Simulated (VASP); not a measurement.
A run of VASP 6.6.1 is set up as follows.

Contents of INCAR:

```
ALGO = Normal
EDIFF = 1E-7
ENCUT = 520
GGA = PE
ISIF = 2
ISMEAR = 0
ISPIN = 2
LASPH = T
LCHARG = T
LELF = T
LMAXMIX = 4
LORBIT = 11
LREAL = F
LVHAR = T
LWAVE = F
MAGMOM = 0 1 0 0 0
NBANDS = 29
NELM = 150
PREC = Accurate
SIGMA = 0.1
```

File KPOINTS:

```
k-points
0
Gamma
  4 4 4
```

File POSCAR:

```
TePtS3
1.0
    4.7088368237      0.0000000000      0.0000000000
    0.0000000000      4.7088368237      0.0000000000
    0.0000000000      0.0000000000      4.7088368237
Te Pt S
1 1 3
Direct
    0.0000000000      0.0000000000      0.0000000000
    0.5000000000      0.5000000000      0.5000000000
    0.5000000000      0.0000000000      0.5000000000
    0.0000000000      0.5000000000      0.5000000000
    0.5000000000      0.5000000000      0.0000000000
```

Potentials or basis: VASP PAW PBE potentials, release 64 (Te, Pt, S).

Launch:

```console
$ cat potpaw_PBE.64/Te/POTCAR potpaw_PBE.64/Pt/POTCAR potpaw_PBE.64/S/POTCAR > POTCAR
$ mpirun -np 1 vasp_std > vasp.out
```

**Question.** What does it give for the net moment?

**Answer.** 0.00 μB per cell.

**Question.** Estimate the pressure.

**Answer.** -0.3 GPa.

Cost: the PBE single point behind this (5 atoms in its input) took 46 s of wall time on one MPI rank of Intel Xeon Platinum 8488C (Sapphire Rapids). The host was shared with other jobs.
